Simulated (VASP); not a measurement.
Crystal: WF2.

```
CELL_PARAMETERS angstrom
0.00000 2.67970 2.67970
2.67970 0.00000 2.67970
2.67970 2.67970 0.00000
ATOMIC_POSITIONS crystal
W 0.00000 0.00000 0.00000
F 0.25000 0.25000 0.25000
F 0.75000 0.75000 0.75000
```

| Property | Result |
| --- | --- |
| Program | VASP 6.6.1 |
| Task | relaxation of cell and atoms |
| Functional | PBE |
| Potentials or basis | VASP PAW PBE potentials, release 64 (W_sv, F) |
| Cutoff | 600 eV |
| k mesh | 10 × 10 × 10 |
| Occupations | gaussian, width 0.02 eV |
| Spin | collinear spin |
| Starting moments | [2.5, 0.0, 0.0] μB |
| Hubbard terms | W d U = 6.2 eV |

At the start: pressure 19.4 GPa; volume 12.83 Å³/atom.

Problem. How do energy, volume and symmetry change on relaxing?

Solution. Over 3 steps the energy falls by 105.9 meV/atom and the volume is 14.82 Å³/atom (+15.5 %); space group Fm-3m (No. 225, to 0.1 Å) before and after; moment 3.95 μB per cell.

Step by step:
| step | energy change (eV) | largest force (eV/Å) | pressure (GPa) | volume (Å³) |
| --- | --- | --- | --- | --- |
| 1 | 0.0000 | 0.0000 | 19.39 | 38.48 |
| 2 | -0.2533 | 0.0000 | -5.84 | 47.80 |
| 3 | -0.3176 | 0.0000 | 0.10 | 44.46 |

Final structure:
```
CELL_PARAMETERS angstrom
0.00000 2.81178 2.81178
2.81178 0.00000 2.81178
2.81178 2.81178 0.00000
ATOMIC_POSITIONS crystal
W 0.00000 0.00000 0.00000
F 0.25000 0.25000 0.25000
F 0.75000 0.75000 0.75000
```

Caveat: the volume moved by over 15 % at a fixed basis, so the end points are rough.

Run time: the PBE+U cell relaxation behind this (3 atoms in its input) took 3 min of wall time on one MPI rank of Intel Xeon Platinum 8259CL (Skylake/Cascade Lake). Launch command: `mpirun -np 1 vasp_std > vasp.out`. The host was shared, so the time is rough.
